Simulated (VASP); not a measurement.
# InP (zinc blende type) in VASP: notebook, part 2 of 2

VASP 6.6.1. Earlier steps stand in the parts before.

## 3. Single point, HSE06

Input file POSCAR:

```
InP
1.0
    0.0000000000      2.9800000000      2.9800000000
    2.9800000000      0.0000000000      2.9800000000
    2.9800000000      2.9800000000      0.0000000000
In P
1 1
Direct
    0.0058122510      0.0058122510      0.0058122510
    0.2500000000      0.2500000000      0.2500000000
```

Input file INCAR.step1:

```
SYSTEM = InP
PREC = Accurate ; ENCUT = 520
EDIFF = 1E-5 ; ISMEAR = -1
SIGMA = 0.05 ; LREAL = .FALSE.
LASPH = .TRUE. ; NELM = 80
ALGO = Normal ; ISIF = 2
LWAVE = .TRUE. ; LCHARG = .FALSE.
NBANDS = 16 ; GGA = PE
```

Input file INCAR.step2:

```
SYSTEM = InP
PREC = Accurate ; ENCUT = 520
EDIFF = 1E-6 ; ISMEAR = -1
SIGMA = 0.05 ; LREAL = .FALSE.
LASPH = .TRUE. ; NELM = 80
ALGO = Normal ; ISIF = 2
LWAVE = .FALSE. ; LCHARG = .FALSE.
GGA = PE ; LHFCALC = .TRUE.
HFSCREEN = 0.2079 ; PRECFOCK = Normal
NBANDS = 16 ; ISTART = 1
```

Input file KPOINTS:

```
Automatic mesh
0
G
  4 4 4
  0 0 0
```

Potentials or basis: VASP PAW PBE potentials, release 64 (In_d, P).

The run is started by

```console
cat potpaw_PBE.64/In_d/POTCAR potpaw_PBE.64/P/POTCAR > POTCAR
cp INCAR.step1 INCAR
mpirun -np 1 vasp_std > vasp.out
cp INCAR.step2 INCAR
mpirun -np 1 vasp_std > vasp.out
```

OUTCAR:

```text
SYSTEM = InP
   PREC = Accurate
   ENCUT = 520
   EDIFF = 1E-6
   ISMEAR = -1
   LREAL = .FALSE.
   LASPH = .TRUE.
   NELM = 80
   ISIF = 2
   GGA = PE
   LHFCALC = .TRUE.
   HFSCREEN = 0.2079
   PRECFOCK = Normal
   ISTART = 1

 ion  position               nearest neighbor table
   1  0.006  0.006  0.006-   2 2.52   2 2.60   2 2.60   2 2.60
   2  0.250  0.250  0.250-   1 2.52   1 2.60   1 2.60   1 2.60

  LATTYP: Found a face centered cubic cell.
 ALAT       =     5.9600000000

  Lattice vectors:

 A1 = (   0.0000000000,   2.9800000000,   2.9800000000)
 A2 = (   2.9800000000,   0.0000000000,   2.9800000000)
 A3 = (   2.9800000000,   2.9800000000,   0.0000000000)

Analysis of symmetry for initial positions (statically):
=====================================================================
 Subroutine PRICEL returns:
 Original cell was already a primitive cell.

 Routine SETGRP: Setting up the symmetry group for a
 face centered cubic supercell.

 Subroutine GETGRP returns: Found  6 space group operations
 (whereof  6 operations were pure point group operations)
 out of a pool of 48 trial point group operations.

The static configuration has the point symmetry C_3v.

Analysis of symmetry for dynamics (positions and initial velocities):
=====================================================================
 Subroutine PRICEL returns:
 Original cell was already a primitive cell.

 Routine SETGRP: Setting up the symmetry group for a
 face centered cubic supercell.

 Subroutine GETGRP returns: Found  6 space group operations
 (whereof  6 operations were pure point group operations)
 out of a pool of 48 trial point group operations.

The dynamic configuration has the point symmetry C_3v.

 Subroutine INISYM returns: Found  6 space group operations
 (whereof  6 operations are pure point group operations),
 and found     1 'primitive' translations

[... 108 lines left out ...]
   LHFCALC =     T    Hartree Fock is set to
   PRECFOCK=normal    Normal, Fast or Accurate (Low or Medium for compatibility)
   ENCUT4O =  -1.0   cutoff for four orbital integrals eV
   NKREDX  =     1    reduce k-point grid by
   NKREDY  =     1    reduce k-point grid by
   NKREDZ  =     1    reduce k-point grid by
   AEXX    =    0.2500 exact exchange contribution
   HFSCREEN=    0.2079 screening length (either q_TF or 0.3 A-1)
   HFSCREENC=   0.2079 screening length for correlation (either q_TF or 0.3 A-1)
   ENCUTFOCK=  -1.0 apply spherical cutoff to Coloumb kernel
   IVDW    =     0    specifies the selected vdW correction
   LEPSILON=     F    determine dielectric tensor
   LRPA    =     F    only Hartree local field effects (RPA)
 non-spin polarized calculation
  energy-cutoff  :      520.00
  volume of cell :       52.93
 maximum number of plane-waves:      1458
  NGX = 24; NGY = 24; NGZ = 24

 number of electron      18.0000001 magnetization

 Free energy of the ion-electron system (eV)
  ---------------------------------------------------
  ext. energy  EPLUGINS =         0.00000000
  ---------------------------------------------------
  free energy    TOTEN  =        -9.87854961 eV

  energy without entropy =       -9.87854907  energy(sigma->0) =       -9.87854934

 E-fermi :   4.9228     XC(G=0):  -7.5428

 val. band max:        4.3277398371   @ k =   0.0000   0.0000   0.0000
 cond. band min:       5.4828187246   @ k =   0.0000   0.0000   0.0000
 fundamental gap:      1.1550788875
 Fermi energy:         4.9227615437

 k-point     1 :       0.0000    0.0000    0.0000
  band No.  band energies     occupation
      1     -11.5934      2.00000
      2     -11.5742      2.00000
      3     -11.5742      2.00000
      4     -11.4426      2.00000
      5     -11.4426      2.00000
      6      -8.1135      2.00000
[... 224 lines left out ...]
      3     -11.4963      2.00000
      4     -11.4597      2.00000
      5     -11.4305      2.00000
      6      -5.6918      2.00000
[... 8 lines left out ...]
     15      16.6101      0.00000
     16      17.1913      0.00000

------------------------ aborting loop because EDIFF is reached ----------------------------------------

  FORCE on cell =-STRESS in cart. coord.  units (eV):
  Direction    XX          YY          ZZ          XY          YZ          ZX
  --------------------------------------------------------------------------------------
  -------------------------------------------------------------------------------------
  Total       -0.6024458     -0.6024458     -0.6024458      0.2459600      0.2459600      0.2459600
  in kB      -18.2368489    -18.2368489    -18.2368489      7.4455417      7.4455417      7.4455417
  external PRESSURE =     -18.2368489 kB  Pullay stress =       0.0000000 kB

 VOLUME and BASIS-vectors are now :
 -----------------------------------------------------------------------------
  energy-cutoff  :      520.00
  volume of cell :       52.93
      direct lattice vectors                 reciprocal lattice vectors
     0.000000000  2.980000000  2.980000000    -0.167785235  0.167785235  0.167785235
     2.980000000  0.000000000  2.980000000     0.167785235 -0.167785235  0.167785235
     2.980000000  2.980000000  0.000000000     0.167785235  0.167785235 -0.167785235

 POSITION                                       TOTAL-FORCE (eV/Angst)
 -----------------------------------------------------------------------------------
      0.03464      0.03464      0.03464        -0.287458     -0.287458     -0.287458
      1.49000      1.49000      1.49000         0.287458      0.287458      0.287458
 -----------------------------------------------------------------------------------
    total drift:                                0.000056      0.000058      0.000119

  FREE ENERGIE OF THE ION-ELECTRON SYSTEM (eV)
  ---------------------------------------------------
  free  energy   TOTEN  =        -9.8785496079 eV

  energy  without entropy=       -9.8785490716  energy(sigma->0) =       -9.87854934
```

OUTCAR.step1:

```text
SYSTEM = InP
   PREC = Accurate
   ENCUT = 520
   EDIFF = 1E-5
   ISMEAR = -1
   LREAL = .FALSE.
[... 454 lines left out ...]
      0.03464      0.03464      0.03464        -0.278026     -0.278026     -0.278026
      1.49000      1.49000      1.49000         0.278026      0.278026      0.278026
 -----------------------------------------------------------------------------------
    total drift:                               -0.000025     -0.000025     -0.000025

  FREE ENERGIE OF THE ION-ELECTRON SYSTEM (eV)
  ---------------------------------------------------
  free  energy   TOTEN  =        -8.2863228038 eV

  energy  without entropy=       -8.2857796135  energy(sigma->0) =       -8.28605121
```

OSZICAR.step1:

```text
N       E                     dE             d eps       ncg     rms          rms(c)
DAV:   1     0.112941656727E+03    0.11294E+03   -0.84056E+03   416   0.125E+03
DAV:   2    -0.128223394459E+01   -0.11422E+03   -0.10969E+03   464   0.296E+02
DAV:   3    -0.850663383593E+01   -0.72244E+01   -0.71934E+01   520   0.740E+01
DAV:   4    -0.871327558341E+01   -0.20664E+00   -0.20655E+00   568   0.138E+01
DAV:   5    -0.872301648317E+01   -0.97409E-02   -0.97405E-02   552   0.230E+00    0.531E+00
DAV:   6    -0.831142865290E+01    0.41159E+00   -0.65265E-01   672   0.126E+01    0.319E+00
DAV:   7    -0.828391420415E+01    0.27514E-01   -0.15673E-01   600   0.300E+00    0.122E+00
DAV:   8    -0.828522909841E+01   -0.13149E-02   -0.15658E-02   512   0.145E+00    0.283E-01
DAV:   9    -0.828606363532E+01   -0.83454E-03   -0.14840E-03   544   0.419E-01    0.147E-01
DAV:  10    -0.828623215952E+01   -0.16852E-03   -0.23640E-04   568   0.183E-01    0.964E-02
DAV:  11    -0.828632372785E+01   -0.91568E-04   -0.12439E-04   488   0.930E-02    0.376E-02
DAV:  12    -0.828632280377E+01    0.92409E-06   -0.83456E-06   456   0.288E-02
   1 F= -.82863228E+01 E0= -.82860512E+01  d E =-.543190E-03
```

Run time: 9.4 min. Hardware: 1 thread of Intel Xeon 8481C, shared host; peak memory 0.29 GiB.

What came out:

* Free energy: -9.8785 eV
* Pressure: -1.8 GPa
* Largest force: 0.498 eV/Å
* Band gap on the k mesh: 1.16 eV

Forces in eV/Å, atoms in the order of the input:
```
In  -0.287 -0.287 -0.287
P    0.287  0.287  0.287
```

Stress tensor (GPa, compression positive):
```
-1.82  0.74  0.74
 0.74 -1.82  0.74
 0.74  0.74 -1.82
```

Caveat: the k points lie up to 0.46 Å⁻¹ apart; the PAW data sets were made with another functional, which shifts forces and pressure a little; spin-orbit coupling is left out, which moves the levels of the heavy elements.
